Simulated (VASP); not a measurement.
# Mg2Ge (Fm-3m) in VASP: further runs, part 2 of 2

VASP 6.6.1. The steps go on from the part before.

### Step 3. Single point, HSE06 (strain +4.0%)

File POSCAR:

```
Mg2Ge
1.0
    0.0000000000      3.3104252870      3.3104252870
    3.3104252870      0.0000000000      3.3104252870
    3.3104252870      3.3104252870      0.0000000000
Ge Mg
1 2
Direct
    0.0000000000      0.0000000000      0.0000000000
    0.2500000000      0.2500000000      0.2500000000
    0.7500000000      0.7500000000      0.7500000000
```

File INCAR.step1:

```
  PREC = Accurate
  ENCUT = 520
  EDIFF = 1E-5
  ISMEAR = 0
  SIGMA = 0.01
  LREAL = F
  LASPH = T
  NELM = 120
  ALGO = Normal
  ISIF = 2
  LWAVE = T
  LCHARG = F
  GGA = PE
  NBANDS = 16
  GGA_COMPAT = F
```

File INCAR.step2:

```
  PREC = Accurate
  ENCUT = 520
  EDIFF = 1E-6
  ISMEAR = 0
  SIGMA = 0.01
  LREAL = F
  LASPH = T
  NELM = 120
  ALGO = Normal
  ISIF = 2
  LWAVE = F
  LCHARG = F
  GGA = PE
  LHFCALC = T
  HFSCREEN = 0.2079
  PRECFOCK = Normal
  ISTART = 1
  NBANDS = 16
  GGA_COMPAT = F
```

File KPOINTS:

```
regular mesh
0
Gamma
  6 6 6
```

Potentials or basis: VASP PAW PBE potentials, release 64 (Ge_d, Mg).

Started as:

```
> cat potpaw_PBE.64/Ge_d/POTCAR potpaw_PBE.64/Mg/POTCAR > POTCAR
> cp INCAR.step1 INCAR
> mpirun -np 1 vasp_std > vasp.out
> cp INCAR.step2 INCAR
> mpirun -np 1 vasp_std > vasp.out
```

OUTCAR:

```text
PREC = Accurate
   ENCUT = 520
   EDIFF = 1E-6
   ISMEAR = 0
   LREAL = F
   LASPH = T
   NELM = 120
   ISIF = 2
   GGA = PE
   LHFCALC = T
   HFSCREEN = 0.2079
   PRECFOCK = Normal
   ISTART = 1

 ion  position               nearest neighbor table
   1  0.000  0.000  0.000-   3 2.87   3 2.87   3 2.87   2 2.87   2 2.87   2 2.87   3 2.87   2 2.87

   2  0.250  0.250  0.250-   1 2.87   1 2.87   1 2.87   1 2.87   3 3.31   3 3.31   3 3.31   3 3.31
                             3 3.31   3 3.31
   3  0.750  0.750  0.750-   1 2.87   1 2.87   1 2.87   1 2.87   2 3.31   2 3.31   2 3.31   2 3.31
                             2 3.31   2 3.31

  LATTYP: Found a face centered cubic cell.
 ALAT       =     6.6208505740

  Lattice vectors:

 A1 = (   0.0000000000,   3.3104252870,   3.3104252870)
 A2 = (   3.3104252870,   0.0000000000,   3.3104252870)
 A3 = (   3.3104252870,   3.3104252870,   0.0000000000)

Analysis of symmetry for initial positions (statically):
=====================================================================
 Subroutine PRICEL returns:
 Original cell was already a primitive cell.

 Routine SETGRP: Setting up the symmetry group for a
 face centered cubic supercell.

 Subroutine GETGRP returns: Found 48 space group operations
 (whereof 48 operations were pure point group operations)
 out of a pool of 48 trial point group operations.

The static configuration has the point symmetry O_h .

Analysis of symmetry for dynamics (positions and initial velocities):
=====================================================================
 Subroutine PRICEL returns:
 Original cell was already a primitive cell.

 Routine SETGRP: Setting up the symmetry group for a
 face centered cubic supercell.

 Subroutine GETGRP returns: Found 48 space group operations
 (whereof 48 operations were pure point group operations)
 out of a pool of 48 trial point group operations.

The dynamic configuration has the point symmetry O_h .

 Subroutine INISYM returns: Found 48 space group operations
 (whereof 48 operations are pure point group operations),
 and found     1 'primitive' translations

----------------------------------------------------------------------------------------

                                     Primitive cell

  volume of cell :      72.5573

  direct lattice vectors                    reciprocal lattice vectors
     0.000000000  3.310425287  3.310425287    -0.151037996  0.151037996  0.151037996
     3.310425287  0.000000000  3.310425287     0.151037996 -0.151037996  0.151037996
     3.310425287  3.310425287  0.000000000     0.151037996  0.151037996 -0.151037996

  length of vectors
     4.681648338  4.681648338  4.681648338     0.261605482  0.261605482  0.261605482

  position of ions in fractional coordinates (direct lattice)
     0.000000000  0.000000000  0.000000000
     0.250000000  0.250000000  0.250000000
     0.750000000  0.750000000  0.750000000

  ion indices of the primitive-cell ions
   primitive index   ion index
                 1           1
[... 32 lines left out ...]
  0.166667  0.000000  0.000000      8.000000
  0.333333  0.000000  0.000000      8.000000
  0.500000  0.000000  0.000000      4.000000
  0.166667  0.166667  0.000000      6.000000
  0.333333  0.166667  0.000000     24.000000
[... 8 lines left out ...]
 -0.333333  0.333333  0.166667     24.000000
 -0.333333  0.500000  0.166667     12.000000
   k-points           NKPTS =     16   k-points in BZ     NKDIM =    216   number of bands    NBANDS=     16
   number of dos      NEDOS =    301   number of ions     NIONS =      3
   total plane-waves  NPLWV =  46656
   dimension x,y,z NGX =    36 NGY =   36 NGZ =   36
   dimension x,y,z NGXF=    72 NGYF=   72 NGZF=   72
   ions per type =               1   2
   NGX,Y,Z   is equivalent  to a cutoff of  12.78, 12.78, 12.78 a.u.
   NGXF,Y,Z  is equivalent  to a cutoff of  25.57, 25.57, 25.57 a.u.
 SYSTEM =  unknown system
   PREC   = accura    normal or accurate (medium, high low for compatibility)
   ISTART =      1    job   : 0-new  1-cont  2-samecut
   ICHARG =      0    charge: 1-file 2-atom 10-const
   ISPIN  =      1    spin polarized calculation?
   LNONCOLLINEAR =      F non collinear calculations
   LSORBIT =      F    spin-orbit coupling
   LASPH  =      T    aspherical Exc in radial PAW
   ENCUT  =  520.0 eV  38.22 Ry    6.18 a.u.   8.70  8.70  8.70*2*pi/ulx,y,z
   NELM   =    120;   NELMIN=  2; NELMDL=  0     # of ELM steps
   EDIFF  = 0.1E-05   stopping-criterion for ELM
   LREAL  =      F    real-space projection
   EDIFFG = 0.1E-04   stopping-criterion for IOM
   NSW    =      0    number of steps for IOM
   IBRION =     -1    ionic relax: 0-MD 1-quasi-New 2-CG
   NFREE  =      0    steps in history (QN), initial steepest desc. (CG)
   ISIF   =      2    stress and relaxation
   ISYM   =      3    0-nonsym 1-usesym 2-fastsym
   POTIM  = 0.5000    time-step for ionic-motion
   TEBEG  =    0.0;   TEEND  =   0.0 temperature during run
   PSTRESS=    0.0 pullay stress
   NELECT =      18.0000    total number of electrons
   NUPDOWN=      -1.0000    fix difference up-down
   EMIN   =  10.00;   EMAX   =-10.00  energy-range for DOS
   EFERMI =   0.00;   METHOD = LEGACY
   ISMEAR =     0;   SIGMA  =   0.01  broadening in eV -4-tet -1-fermi 0-gaus
   EFERMI_NEDOS =   21; number of points for ismear=-14 and -15
   IALGO  =     38    algorithm
   IMIX   =      1    mixing-type and parameters
     AMIX     =   0.40;   BMIX     =  1.00
     AMIX_MAG =   1.60;   BMIX_MAG =  1.00
  volume/ion in A,a.u.               =      24.19       163.21
  Fermi-wavevector in a.u.,A,eV,Ry     =   1.028660  1.943886 14.396889  1.058142
  Thomas-Fermi vector in A             =   2.162668
   LORBIT       =      0    0 simple, 1 ext, 2 COOP (PROOUT), +10 PAW based schemes
   GGA     = PE    functional components
   LHFCALC =     T    Hartree Fock is set to
   PRECFOCK=normal    Normal, Fast or Accurate (Low or Medium for compatibility)
   ENCUT4O =  -1.0   cutoff for four orbital integrals eV
   NKREDX  =     1    reduce k-point grid by
   NKREDY  =     1    reduce k-point grid by
   NKREDZ  =     1    reduce k-point grid by
   AEXX    =    0.2500 exact exchange contribution
   HFSCREEN=    0.2079 screening length (either q_TF or 0.3 A-1)
   HFSCREENC=   0.2079 screening length for correlation (either q_TF or 0.3 A-1)
   ENCUTFOCK=  -1.0 apply spherical cutoff to Coloumb kernel
   IVDW    =     0    specifies the selected vdW correction
   LEPSILON=     F    determine dielectric tensor
   LRPA    =     F    only Hartree local field effects (RPA)
 non-spin polarized calculation
 Gauss-broadening in eV      SIGMA  =   0.01
  energy-cutoff  :      520.00
  volume of cell :       72.56
 maximum number of plane-waves:      1980
  NGX = 28; NGY = 28; NGZ = 28

 number of electron      17.9999987 magnetization

 Free energy of the ion-electron system (eV)
  ---------------------------------------------------
  ext. energy  EPLUGINS =         0.00000000
  ---------------------------------------------------
  free energy    TOTEN  =        -9.20883043 eV

  energy without entropy =       -9.20883043  energy(sigma->0) =       -9.20883043

 E-fermi :   2.7336     XC(G=0):  -7.2605

 val. band max:        2.6651848397   @ k =   0.0000   0.0000   0.0000
 cond. band min:       3.2468115030   @ k =   0.5000   0.5000   0.0000
 fundamental gap:      0.5816266634
 Fermi energy:         2.7335699429

 k-point     1 :       0.0000    0.0000    0.0000
  band No.  band energies     occupation
      1     -24.2130      2.00000
      2     -24.2130      2.00000
      3     -24.2130      2.00000
      4     -24.2025      2.00000
      5     -24.2025      2.00000
      6      -7.6921      2.00000
[... 281 lines left out ...]
      3     -24.2118      2.00000
      4     -24.2026      2.00000
      5     -24.2020      2.00000
      6      -5.9953      2.00000
[... 8 lines left out ...]
     15      11.5980      0.00000
     16      12.3412      0.00000

------------------------ aborting loop because EDIFF is reached ----------------------------------------

  FORCE on cell =-STRESS in cart. coord.  units (eV):
  Direction    XX          YY          ZZ          XY          YZ          ZX
  --------------------------------------------------------------------------------------
  -------------------------------------------------------------------------------------
  Total       -2.2386671     -2.2386671     -2.2386671     -0.0000000     -0.0000000      0.0000000
  in kB      -49.4332011    -49.4332011    -49.4332011     -0.0000000     -0.0000000      0.0000000
  external PRESSURE =     -49.4332011 kB  Pullay stress =       0.0000000 kB

 VOLUME and BASIS-vectors are now :
 -----------------------------------------------------------------------------
  energy-cutoff  :      520.00
  volume of cell :       72.56
      direct lattice vectors                 reciprocal lattice vectors
     0.000000000  3.310425287  3.310425287    -0.151037996  0.151037996  0.151037996
     3.310425287  0.000000000  3.310425287     0.151037996 -0.151037996  0.151037996
     3.310425287  3.310425287  0.000000000     0.151037996  0.151037996 -0.151037996

 POSITION                                       TOTAL-FORCE (eV/Angst)
 -----------------------------------------------------------------------------------
      0.00000      0.00000      0.00000        -0.000000     -0.000000     -0.000000
      1.65521      1.65521      1.65521        -0.000000      0.000000      0.000000
      4.96564      4.96564      4.96564         0.000000     -0.000000     -0.000000
 -----------------------------------------------------------------------------------
    total drift:                               -0.000000     -0.000000     -0.000000

  FREE ENERGIE OF THE ION-ELECTRON SYSTEM (eV)
  ---------------------------------------------------
  free  energy   TOTEN  =        -9.2088304317 eV

  energy  without entropy=       -9.2088304317  energy(sigma->0) =       -9.20883043
```

Run time: 2.1 h. Hardware: 1 thread of Oxide Virtual Turin-like, shared host; peak memory 0.32 GiB.

Results:

* Free energy: -9.2088 eV
* Pressure: -4.9 GPa
* Band gap on the k mesh: 0.58 eV (least direct gap 1.01 eV)

Caveat: the cell differs from its parent crystal (strain +4.0%); the cell stands under tension; the structure was generated, so it needn't be the stable form of Mg2Ge; the PAW data sets were made with another functional, which shifts forces and pressure a little. A k mesh can miss the band edges.
